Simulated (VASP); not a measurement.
# Ti (P6_3/mmc) in VASP: further runs

Ti is run at these levels: PBEsol; tasks: single point, relaxation of cell and atoms.

Program: VASP 6.6.1. These are calculated values, not measurements. Logs are shortened: lines on timing, memory, paths and dates and some standing lists are left out, and cuts for length are marked.

## (1) The cell of the first run

It takes space group P6_3/mmc (No. 194, hexagonal). The conventional cell has a = 2.901 Å, b = 2.901 Å, c = 4.592 Å, α = 90.00°, β = 90.00°, γ = 120.00°. Within 3.7 Å of Ti (site symmetry -6m2) lie 12 Ti at 2.84 to 2.90 Å.

## (2) Single point, PBEsol

Contents of INCAR:

```
SYSTEM = Ti
PREC     = Accurate       ! precision mode
ENCUT    = 520            ! plane-wave cutoff, eV
EDIFF    = 1E-6           ! SCF threshold, eV
ISMEAR   = -1             ! smearing method
SIGMA    = 0.08           ! smearing width, eV
LREAL    = .FALSE.        ! projectors in reciprocal space
LASPH    = .TRUE.         ! aspherical terms in the spheres
NELM     = 100            ! most SCF steps
ALGO     = Normal         ! electronic algorithm
ISIF     = 2              ! what is computed and relaxed
LWAVE    = .FALSE.        ! write WAVECAR
LCHARG   = .FALSE.        ! write CHGCAR
GGA      = PS             ! functional
NBANDS   = 19             ! bands
```

Contents of KPOINTS:

```
regular mesh
0
G
  18 18 10
  0 0 0
```

Contents of POSCAR:

```
Ti
1.0
    2.9009130926      0.0000000000      0.0000000000
   -1.4504565463      2.5122644324      0.0000000000
    0.0000000000      0.0000000000      4.5923241494
Ti
2
Direct
    0.3333333333      0.6666666667      0.2500000000
    0.6666666667      0.3333333333      0.7500000000
```

Potentials or basis: VASP PAW PBE potentials, release 64 (Ti_sv).

Command:

```sh
$ cat potpaw_PBE.64/Ti_sv/POTCAR > POTCAR
$ mpirun -np 1 vasp_std > vasp.out
```

OUTCAR:

```text
SYSTEM = Ti
   PREC = Accurate
   ENCUT = 520
   EDIFF = 1E-6
   ISMEAR = -1
   LREAL = .FALSE.
   LASPH = .TRUE.
   NELM = 100
   ISIF = 2
   GGA = PS

 ion  position               nearest neighbor table
   1  0.333  0.667  0.250-   2 2.84   2 2.84   2 2.84   2 2.84   2 2.84   2 2.84
   2  0.667  0.333  0.750-   1 2.84   1 2.84   1 2.84   1 2.84   1 2.84   1 2.84

  LATTYP: Found a hexagonal cell.
 ALAT       =     2.9009130926
 C/A-ratio  =     1.5830616095

  Lattice vectors:

 A1 = (   2.9009130926,   0.0000000000,   0.0000000000)
 A2 = (  -1.4504565463,   2.5122644324,   0.0000000000)
 A3 = (   0.0000000000,   0.0000000000,   4.5923241494)

Analysis of symmetry for initial positions (statically):
=====================================================================
 Subroutine PRICEL returns:
 Original cell was already a primitive cell.

 Routine SETGRP: Setting up the symmetry group for a
 hexagonal supercell.

 Subroutine GETGRP returns: Found 24 space group operations
 (whereof 12 operations were pure point group operations)
 out of a pool of 24 trial point group operations.

The static configuration has the point symmetry D_3d.
 The point group associated with its full space group is D_6h.

Analysis of symmetry for dynamics (positions and initial velocities):
=====================================================================
 Subroutine PRICEL returns:
 Original cell was already a primitive cell.

 Routine SETGRP: Setting up the symmetry group for a
 hexagonal supercell.

 Subroutine GETGRP returns: Found 24 space group operations
 (whereof 12 operations were pure point group operations)
 out of a pool of 24 trial point group operations.

The dynamic configuration has the point symmetry D_3d.
 The point group associated with its full space group is D_6h.

 Subroutine INISYM returns: Found 24 space group operations
 (whereof 12 operations are pure point group operations),
 and found     1 'primitive' translations

----------------------------------------------------------------------------------------

                                     Primitive cell

  volume of cell :      33.4682

  direct lattice vectors                    reciprocal lattice vectors
     2.900913093  0.000000000  0.000000000     0.344719048  0.199023635  0.000000000
    -1.450456546  2.512264432  0.000000000     0.000000000  0.398047270  0.000000000
     0.000000000  0.000000000  4.592324149     0.000000000  0.000000000  0.217754664

  length of vectors
     2.900913093  2.900913093  4.592324149     0.398047270  0.398047270  0.217754664

  position of ions in fractional coordinates (direct lattice)
     0.333333333  0.666666667  0.250000000
     0.666666667  0.333333333  0.750000000

  ion indices of the primitive-cell ions
   primitive index   ion index
                 1           1
                 2           2

----------------------------------------------------------------------------------------

 KPOINTS: regular mesh

Automatic generation of k-mesh.
 Grid dimensions read from file:
 generate k-points for:   18   18   10

 Generating k-lattice:

  Cartesian coordinates                     Fractional coordinates (reciprocal lattice)
     0.019151058  0.011056869  0.000000000     0.055555556  0.000000000  0.000000000
     0.000000000  0.022113737  0.000000000     0.000000000  0.055555556  0.000000000
     0.000000000  0.000000000  0.021775466     0.000000000  0.000000000  0.100000000

  Length of vectors
     0.022113737  0.022113737  0.021775466

  Shift w.r.t. Gamma in fractional coordinates (k-lattice)
     0.000000000  0.000000000  0.000000000

 Subroutine IBZKPT returns following result:
 ===========================================

 Found    222 irreducible k-points:

 Following reciprocal coordinates:
            Coordinates               Weight
  0.000000  0.000000  0.000000      1.000000
  0.055556 -0.000000  0.000000      6.000000
  0.111111 -0.000000  0.000000      6.000000
  0.166667  0.000000  0.000000      6.000000
  0.222222 -0.000000  0.000000      6.000000
  0.277778  0.000000  0.000000      6.000000
[... 16 lines left out ...]
  0.333333  0.111111  0.000000     12.000000
  0.388889  0.111111  0.000000     12.000000
 [... further k-points ...]
   k-points           NKPTS =    222   k-points in BZ     NKDIM =    222   number of bands    NBANDS=     19
   number of dos      NEDOS =    301   number of ions     NIONS =      2
   total plane-waves  NPLWV =  20736
   dimension x,y,z NGX =    24 NGY =   24 NGZ =   36
   dimension x,y,z NGXF=    48 NGYF=   48 NGZF=   72
   ions per type =               2
   NGX,Y,Z   is equivalent  to a cutoff of  13.75, 13.75, 13.03 a.u.
   NGXF,Y,Z  is equivalent  to a cutoff of  27.51, 27.51, 26.06 a.u.
 SYSTEM =  Ti
   PREC   = accura    normal or accurate (medium, high low for compatibility)
   ISTART =      0    job   : 0-new  1-cont  2-samecut
   ICHARG =      2    charge: 1-file 2-atom 10-const
   ISPIN  =      1    spin polarized calculation?
   LNONCOLLINEAR =      F non collinear calculations
   LSORBIT =      F    spin-orbit coupling
   LASPH  =      T    aspherical Exc in radial PAW
   ENCUT  =  520.0 eV  38.22 Ry    6.18 a.u.   5.39  5.39  8.54*2*pi/ulx,y,z
   NELM   =    100;   NELMIN=  2; NELMDL= -5     # of ELM steps
   EDIFF  = 0.1E-05   stopping-criterion for ELM
   LREAL  =      F    real-space projection
   EDIFFG = 0.1E-04   stopping-criterion for IOM
   NSW    =      0    number of steps for IOM
   IBRION =     -1    ionic relax: 0-MD 1-quasi-New 2-CG
   NFREE  =      0    steps in history (QN), initial steepest desc. (CG)
   ISIF   =      2    stress and relaxation
   ISYM   =      2    0-nonsym 1-usesym 2-fastsym
   POTIM  = 0.5000    time-step for ionic-motion
   TEBEG  =    0.0;   TEEND  =   0.0 temperature during run
   PSTRESS=    0.0 pullay stress
   NELECT =      24.0000    total number of electrons
   NUPDOWN=      -1.0000    fix difference up-down
   EMIN   =  10.00;   EMAX   =-10.00  energy-range for DOS
   EFERMI =   0.00;   METHOD = LEGACY
   ISMEAR =    -1;   SIGMA  =   0.08  broadening in eV -4-tet -1-fermi 0-gaus
   EFERMI_NEDOS =   21; number of points for ismear=-14 and -15
   IALGO  =     38    algorithm
   IMIX   =      4    mixing-type and parameters
     AMIX     =   0.40;   BMIX     =  1.00
     AMIX_MAG =   1.60;   BMIX_MAG =  1.00
  volume/ion in A,a.u.               =      16.73       112.93
  Fermi-wavevector in a.u.,A,eV,Ry     =   1.465326  2.769065 29.214178  2.147181
  Thomas-Fermi vector in A             =   2.581197
   LORBIT       =      0    0 simple, 1 ext, 2 COOP (PROOUT), +10 PAW based schemes
   GGA     = PS    functional components
   LHFCALC =     F    Hartree Fock is set to
   AEXX    =    0.0000 exact exchange contribution
   IVDW    =     0    specifies the selected vdW correction
   LEPSILON=     F    determine dielectric tensor
   LRPA    =     F    only Hartree local field effects (RPA)
 non-spin polarized calculation
  energy-cutoff  :      520.00
  volume of cell :       33.47
 maximum number of plane-waves:       929
 NGX is ok and might be reduce to    24

 number of electron      23.9999999 magnetization

 Free energy of the ion-electron system (eV)
  ---------------------------------------------------
  ext. energy  EPLUGINS =         0.00000000
  ---------------------------------------------------
  free energy    TOTEN  =       -16.70081221 eV

  energy without entropy =      -16.65493657  energy(sigma->0) =      -16.67787439

 E-fermi :   8.5944     XC(G=0): -11.8140

 val. band max:        8.5861209984   @ k =   0.1667   0.0000   0.1000
 cond. band min:       8.6006360093   @ k =   0.3333   0.1667   0.4000
 fundamental gap:      0.0145150109
 Fermi energy:         8.5944247394

 k-point     1 :       0.0000    0.0000    0.0000
  band No.  band energies     occupation
      1     -47.9570      2.00000
      2     -47.7944      2.00000
      3     -24.6919      2.00000
      4     -23.9660      2.00000
      5     -23.9660      2.00000
      6     -23.8806      2.00000
[... 11 lines left out ...]
     18      10.2911      0.00000
     19      11.9145      0.00000

 k-point     2 :       0.0556   -0.0000    0.0000
  band No.  band energies     occupation
      1     -47.9534      2.00000
      2     -47.7930      2.00000
      3     -24.6841      2.00000
      4     -23.9821      2.00000
      5     -23.9714      2.00000
      6     -23.8838      2.00000
[... 11 lines left out ...]
     18      10.2386      0.00000
     19      11.9434      0.00000

 k-point     3 :       0.1111   -0.0000    0.0000
  band No.  band energies     occupation
      1     -47.9428      2.00000
      2     -47.7889      2.00000
      3     -24.6612      2.00000
      4     -24.0284      2.00000
      5     -23.9867      2.00000
      6     -23.9161      2.00000
[... 11 lines left out ...]
     18      10.1549      0.00000
     19      12.0158      0.00000

 k-point     4 :       0.1667    0.0000    0.0000
  band No.  band energies     occupation
      1     -47.9264      2.00000
      2     -47.7830      2.00000
      3     -24.6246      2.00000
      4     -24.0999      2.00000
      5     -24.0094      2.00000
      6     -23.9880      2.00000
[... 11 lines left out ...]
     18      10.4237      0.00000
     19      12.1044      0.00000

 k-point     5 :       0.2222   -0.0000    0.0000
  band No.  band energies     occupation
      1     -47.9056      2.00000
      2     -47.7763      2.00000
      3     -24.5768      2.00000
      4     -24.1883      2.00000
      5     -24.0740      2.00000
      6     -24.0365      2.00000
[... 11 lines left out ...]
     18      10.7717      0.00000
     19      12.1881      0.00000

 k-point     6 :       0.2778    0.0000    0.0000
  band No.  band energies     occupation
      1     -47.8824      2.00000
      2     -47.7701      2.00000
      3     -24.5209      2.00000
      4     -24.2828      2.00000
      5     -24.1629      2.00000
      6     -24.0645      2.00000
[... 11 lines left out ...]
     18      11.1692      0.00000
     19      12.2566      0.00000

 k-point     7 :       0.3333    0.0000    0.0000
  band No.  band energies     occupation
      1     -47.8591      2.00000
      2     -47.7656      2.00000
      3     -24.4615      2.00000
      4     -24.3719      2.00000
      5     -24.2445      2.00000
      6     -24.0903      2.00000
[... 11 lines left out ...]
     18      11.5790      0.00000
     19      12.3071      0.00000

 k-point     8 :       0.3889   -0.0000    0.0000
  band No.  band energies     occupation
      1     -47.8384      2.00000
      2     -47.7637      2.00000
      3     -24.4447      2.00000
      4     -24.4043      2.00000
      5     -24.3097      2.00000
      6     -24.1109      2.00000
[... 256 lines left out ...]
 k-point    20 :       0.1667    0.1111    0.0000
  band No.  band energies     occupation
      1     -47.8972      2.00000
      2     -47.7739      2.00000
      3     -24.5571      2.00000
      4     -24.1931      2.00000
      5     -24.1455      2.00000
      6     -24.0181      2.00000
[... 11 lines left out ...]
     18      11.0711      0.00000
     19      12.1587      0.00000

 k-point    21 :       0.2222    0.1111    0.0000
  band No.  band energies     occupation
      1     -47.8750      2.00000
      2     -47.7684      2.00000
      3     -24.5027      2.00000
      4     -24.2789      2.00000
      5     -24.2091      2.00000
      6     -24.0607      2.00000
[... 11 lines left out ...]
     18      11.5313      0.00000
     19      12.2022      0.00000

 k-point    22 :       0.2778    0.1111    0.0000
  band No.  band energies     occupation
      1     -47.8527      2.00000
      2     -47.7647      2.00000
      3     -24.4444      2.00000
      4     -24.3622      2.00000
      5     -24.2648      2.00000
      6     -24.1015      2.00000
[... 11 lines left out ...]
     18      12.0277      0.00000
     19      12.2356      0.00000

 k-point    23 :       0.3333    0.1111    0.0000
  band No.  band energies     occupation
      1     -47.8326      2.00000
      2     -47.7635      2.00000
      3     -24.4301      2.00000
      4     -24.3877      2.00000
      5     -24.3095      2.00000
      6     -24.1345      2.00000
[... 11 lines left out ...]
     18      12.2579      0.00000
     19      12.5408      0.00000

 k-point    24 :       0.3889    0.1111    0.0000
  band No.  band energies     occupation
      1     -47.8177      2.00000
      2     -47.7645      2.00000
      3     -24.4743      2.00000
      4     -24.3420      2.00000
      5     -24.3386      2.00000
      6     -24.1558      2.00000
[... 11 lines left out ...]
     18      12.2703      0.00000
     19      13.0570      0.00000

 [... further k-points ...]

------------------------ aborting loop because EDIFF is reached ----------------------------------------

  FORCE on cell =-STRESS in cart. coord.  units (eV):
  Direction    XX          YY          ZZ          XY          YZ          ZX
  --------------------------------------------------------------------------------------
  -------------------------------------------------------------------------------------
  Total       -0.0481786     -0.0481786     -0.0545729      0.0000000     -0.0000000     -0.0000000
  in kB       -2.3063863     -2.3063863     -2.6124902      0.0000000     -0.0000000     -0.0000000
  external PRESSURE =      -2.4084209 kB  Pullay stress =       0.0000000 kB

 VOLUME and BASIS-vectors are now :
 -----------------------------------------------------------------------------
  energy-cutoff  :      520.00
  volume of cell :       33.47
      direct lattice vectors                 reciprocal lattice vectors
     2.900913093  0.000000000  0.000000000     0.344719048  0.199023635  0.000000000
    -1.450456546  2.512264432  0.000000000     0.000000000  0.398047270  0.000000000
     0.000000000  0.000000000  4.592324149     0.000000000  0.000000000  0.217754664

 POSITION                                       TOTAL-FORCE (eV/Angst)
 -----------------------------------------------------------------------------------
     -0.00000      1.67484      1.14808        -0.000000      0.000000      0.000000
      1.45046      0.83742      3.44424         0.000000      0.000000      0.000000
 -----------------------------------------------------------------------------------
    total drift:                               -0.000000      0.000000     -0.000000

  FREE ENERGIE OF THE ION-ELECTRON SYSTEM (eV)
  ---------------------------------------------------
  free  energy   TOTEN  =       -16.7008122101 eV

  energy  without entropy=      -16.6549365694  energy(sigma->0) =      -16.67787439
```

Run time: 79 s. Hardware: 1 thread of Intel Xeon 8481C, shared host; peak memory 0.24 GiB.

Results:

| Quantity | Value |
| --- | --- |
| Free energy | -16.7008 eV |
| Pressure | -0.2 GPa |
| Band gap on the k mesh | zero (bands 12 and 13 overlap by 1.11 eV) |

Caveat: the PAW data sets were made with another functional, which shifts forces and pressure a little.

## (3) Relaxation of cell and atoms, PBEsol

This run uses another cell than the first one, of 17.64 Å³/atom.

Contents of INCAR:

```
SYSTEM = Ti
ALGO = Normal ; EDIFF = 1E-7
EDIFFG = -0.002 ; ENCUT = 600
GGA = PS ; IBRION = 2
ISIF = 3 ; ISMEAR = -1
LASPH = .TRUE. ; LCHARG = .FALSE.
LREAL = .FALSE. ; LWAVE = .FALSE.
NELM = 60 ; NSW = 100
PREC = Accurate ; SIGMA = 0.08
```

Contents of KPOINTS:

```
k-points
0
G
  18 18 10
  0 0 0
```

Contents of POSCAR:

```
Ti
1.0
    2.9500000000      0.0000000000      0.0000000000
   -1.4750000000      2.5547749412      0.0000000000
    0.0000000000      0.0000000000      4.6800000000
Ti
2
Direct
    0.3333333333      0.6666666667      0.2500000000
    0.6666666667      0.3333333333      0.7500000000
```

Potentials or basis: VASP PAW PBE potentials, release 64 (Ti_sv).

Command:

```sh
$ cat potpaw_PBE.64/Ti_sv/POTCAR > POTCAR
$ mpirun -np 1 vasp_std > vasp.out
```

Wall time 8.8 min (1 thread of Intel Xeon 8481C, shared host); peak memory 0.27 GiB.

It converged, with:

| Item | Value |
| --- | --- |
| Free energy | -16.7013 eV |
| Relaxed volume | 16.69 Å³/atom |
| Relaxed cell | a = 2.899 Å, b = 2.899 Å, c = 4.588 Å, α = 90.00°, β = 90.00°, γ = 120.00° |
| Space group after relaxing (to 0.1 Å) | P6_3/mmc (No. 194) |
| Energy gained by relaxing | 18.1 meV/atom |
| Ionic steps | 8 |
| Pressure after relaxing | 0.0 GPa |
| Band gap on the k mesh | zero (bands 12 and 13 overlap by 1.12 eV) |

Step by step:
```tsv
step	energy change (eV)	largest force (eV/Å)	pressure (GPa)	volume (Å³)
1	0.0000	0.0000	-5.88	35.27
2	-0.0159	0.0000	5.09	32.07
3	-0.0362	0.0000	-0.02	33.39
4	-0.0362	0.0000	0.10	33.35
5	-0.0362	0.0000	-0.06	33.40
6	-0.0362	0.0000	-0.02	33.39
7	-0.0362	0.0000	-0.01	33.39
8	-0.0362	0.0000	-0.01	33.38
```

Final structure:
```
CELL_PARAMETERS angstrom
2.89873 0.00000 0.00000
-1.44937 2.51037 0.00000
0.00000 0.00000 4.58773
ATOMIC_POSITIONS crystal
Ti 0.33333 0.66667 0.25000
Ti 0.66667 0.33333 0.75000
```

Levels at points of the mesh, in eV from the Fermi level:
| k point | band 8 | band 9 | band 10 | band 11 | band 12 | band 13 | band 14 | band 15 | band 16 |
| --- | --- | --- | --- | --- | --- | --- | --- | --- | --- |
| (0.00, 0.00, 0.00) | -32.44 | -6.29 | -2.78 | 0.80 | 0.80 | 0.91 | 0.94 | 1.34 | 1.34 |
| (0.50, 0.00, 0.00) | -32.52 | -2.39 | -2.27 | -1.94 | -0.57 | 0.49 | 0.68 | 1.25 | 3.54 |
| (0.00, 0.00, 0.50) | -32.50 | -4.38 | -4.38 | 0.11 | 0.11 | 0.70 | 0.70 | 0.70 | 0.70 |
| (0.50, 0.00, 0.50) | -32.62 | -2.65 | -2.65 | -0.85 | -0.85 | 1.46 | 1.46 | 1.81 | 1.81 |

Caveat: the PAW data sets were made with another functional, which shifts forces and pressure a little.
